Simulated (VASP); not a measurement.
Crystal: ScAl3N4.

```
CELL_PARAMETERS angstrom
-3.22150 0.00000 0.00000
0.00000 5.57980 0.00000
1.61075 -2.78990 -5.06150
ATOMIC_POSITIONS crystal
Sc 0.00000 0.33333 0.00000
Al 0.50000 0.83333 0.00000
Al 0.75000 0.41667 0.50000
Al 0.25000 0.91667 0.50000
N 0.75000 0.08333 0.50000
N 0.25000 0.58333 0.50000
N 0.50000 0.16667 0.00000
N 0.00000 0.66667 0.00000
```

```yaml
Program: VASP 6.6.1
Task: relaxation of cell and atoms
Functional: LDA
Potentials_or_basis: VASP PAW LDA potentials, release 64 (Sc_sv, Al, N)
Cutoff: 600 eV
k_mesh: 6 × 6 × 6
Occupations: gaussian, width 0.1 eV
Spin: no spin polarisation
```

At the start: pressure 3.6 GPa; volume 11.37 Å³/atom.

Problem. Where does the relaxation end?

Solution. Over 14 steps the energy falls by 267.6 meV/atom and the volume is 10.40 Å³/atom (-8.6 %); space group Imm2 (No. 44, to 0.1 Å) before and after.

Step by step:
```csv
step,energy change (eV),largest force (eV/Å),pressure (GPa),volume (Å³)
1,0.0000,4.3468,3.59,90.98
2,-0.8553,3.6938,-13.72,94.01
3,-1.0122,1.2769,-10.33,93.13
4,-1.7597,1.8600,-0.65,84.84
5,-1.7997,2.1000,2.68,83.13
6,-2.0373,1.2936,3.52,82.06
7,-2.0396,1.2288,3.26,82.15
8,-2.1228,0.2702,-2.91,84.37
9,-2.1258,0.2381,-2.01,84.01
10,-2.1384,0.0797,0.68,82.89
11,-2.1390,0.1045,0.18,83.09
12,-2.1398,0.0754,-0.02,83.17
13,-2.1399,0.1076,-0.12,83.22
14,-2.1404,0.0303,-0.05,83.20
```

Final structure:
```yaml
crystal:
  lattice:
    - [-3.36991, 0.00000, 0.00000]
    - [0.00000, 5.92981, 0.00000]
    - [1.68496, -2.96491, -4.16365]
  atoms:
    - { symbol: Sc, position: [0.00000, 0.33312, 0.00000] }
    - { symbol: Al, position: [0.50000, 0.83546, 0.00000] }
    - { symbol: Al, position: [0.75302, 0.41909, 0.50605] }
    - { symbol: Al, position: [0.24698, 0.91304, 0.49395] }
    - { symbol: N, position: [0.74226, 0.07641, 0.48451] }
    - { symbol: N, position: [0.25774, 0.59190, 0.51549] }
    - { symbol: N, position: [0.50000, 0.14907, 0.00000] }
    - { symbol: N, position: [0.00000, 0.68192, 0.00000] }
```

Caveat: the relaxation stopped at a loose force limit of 0.05 eV/Å, so its end isn't a converged minimum.

Cost: the LDA cell relaxation behind this (8 atoms in its input) took 24 min of wall time on one MPI rank of virtual AMD Turin. Launch command: `mpirun -np 1 vasp_std > vasp.out`. The host was shared, so the time is rough.
